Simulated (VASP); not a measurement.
Input of a VASP 6.6.1 run:

The input INCAR:

```
SYSTEM = La4O5
  PREC = Accurate
  ENCUT = 520
  EDIFF = 1E-6
  ISMEAR = 0
  SIGMA = 0.05
  LREAL = .FALSE.
  LASPH = .TRUE.
  NELM = 200
  ALGO = Normal
  ISIF = 2
  LWAVE = .FALSE.
  LCHARG = .FALSE.
  LDIPOL = .TRUE.
  IDIPOL = 3
  DIPOL = 0.5 0.5 0.369
  GGA = PE
  IVDW = 12
  NBANDS = 47
  GGA_COMPAT = .FALSE.
  LMAXMIX = 6
  NELMDL = -8
```

KPOINTS

```
regular mesh
0
G
  12 12 1
  0 0 0
```

File POSCAR:

```
La4O5
1.0
    3.9219761472      0.0000000000      0.0000000000
   -1.9609880736      3.3965309765      0.0000000000
    0.0000000000      0.0000000000     29.3705022091
O La
5 4
Direct
    0.3333333333      0.6666666667      0.2113293687
    0.0000000000      0.0000000000      0.2844464724
    0.6666666667      0.3333333333      0.3581578585
    0.3333333333      0.6666666667      0.4185415025
    0.0000000000      0.0000000000      0.4947554424
    0.6666666667      0.3333333333      0.2325305302
    0.3333333333      0.6666666667      0.3354259772
    0.6666666667      0.3333333333      0.4414722446
    0.3333333333      0.6666666667      0.5406948589
```

Potentials or basis: VASP PAW PBE potentials, release 64 (O, La).

The run is started by

```sh
$ cat potpaw_PBE.64/O/POTCAR potpaw_PBE.64/La/POTCAR > POTCAR
$ mpirun -np 1 vasp_std > vasp.out
```

Q: What does it give for the band gap on the k mesh?

A: Zero (band 37 reaches 2.26 eV, above the bottom of band 38 at 1.96 eV).

Q: What does it give for the dispersion energy per atom?

A: -0.214 eV.

Q: Predict the largest force.

A: 0.218 eV/Å.

Forces in eV/Å, atoms in the order of the input:
```
O    0.000  0.000  0.008
O    0.000  0.000 -0.010
O    0.000  0.000 -0.045
O    0.000  0.000  0.060
O    0.000  0.000 -0.218
La   0.000  0.000  0.004
La   0.000  0.000  0.005
La   0.000  0.000  0.047
La   0.000  0.000  0.150
```

Caveat: spin-orbit coupling is left out, which moves the levels of the heavy elements.

Time and hardware: the PBE+D3(BJ) single point behind this (9 atoms in its input) took 27 min (wall time) on one MPI rank of Intel Xeon 6975P-C. The host was shared with other jobs.
